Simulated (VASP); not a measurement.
Write the native input for VASP 6.6.1 that does the following.

```
Task                   : single point
Functional             : LDA
Potentials or basis    : VASP PAW LDA potentials, release 64 (Ta_pv, O)
Cutoff                 : 600 eV
k mesh                 : 5 × 5 × 8
Occupations            : fermi-dirac, width 0.05 eV
Spin                   : no spin polarisation
Dipole correction      : no
Further INCAR settings : ALGO = Normal; EDIFF = 1e-06; NBANDS = 32
```

The structure of TaO2 lies in POSCAR:

```
TaO2
1.0
    5.0071460000      0.0000000000      0.0000000000
    0.0000000000      5.0071460000      0.0000000000
    0.0000000000      0.0000000000      2.8761010000
Ta O
2 4
Direct
    0.0000000000      0.0000000000      0.5000000000
    0.5000000000      0.5000000000      0.0000000000
    0.7147240000      0.2852760000      0.5000000000
    0.2852760000      0.7147240000      0.5000000000
    0.2147240000      0.2147240000      0.0000000000
    0.7852760000      0.7852760000      0.0000000000
```

These files were run (other wordings do the same):

INCAR

```
SYSTEM = TaO2
PREC     = Accurate       ! precision mode
ENCUT    = 600            ! plane-wave cutoff, eV
EDIFF    = 1E-6           ! SCF threshold, eV
ISMEAR   = -1             ! smearing method
SIGMA    = 0.05           ! smearing width, eV
LREAL    = .False.        ! projectors in reciprocal space
LASPH    = .True.         ! aspherical terms in the spheres
NELM     = 120            ! most SCF steps
ALGO     = Normal         ! electronic algorithm
ISIF     = 2              ! what is computed and relaxed
LWAVE    = .False.        ! write WAVECAR
LCHARG   = .False.        ! write CHGCAR
GGA      = CA             ! functional
NBANDS   = 32             ! bands
GGA_COMPAT= .False.
```

KPOINTS

```
Automatic mesh
0
Gamma
  5 5 8
  0 0 0
```

Potentials or basis: VASP PAW LDA potentials, release 64 (Ta_pv, O).

Launch:

```sh
$ cat potpaw_LDA.64/Ta_pv/POTCAR potpaw_LDA.64/O/POTCAR > POTCAR
$ mpirun -np 1 vasp_std > vasp.out
```

It gave:

The pressure is -13.1 GPa and the largest force is 0.248 eV/Å. The band gap on the k mesh is zero (bands 23 and 24 overlap by 2.47 eV).

Caveat: the cell stands under tension; spin-orbit coupling is left out, which moves the levels of the heavy elements.

Wall time 50 s on 1 thread of Intel Xeon 8481C, with other jobs on the host, peak memory 0.2 GiB.
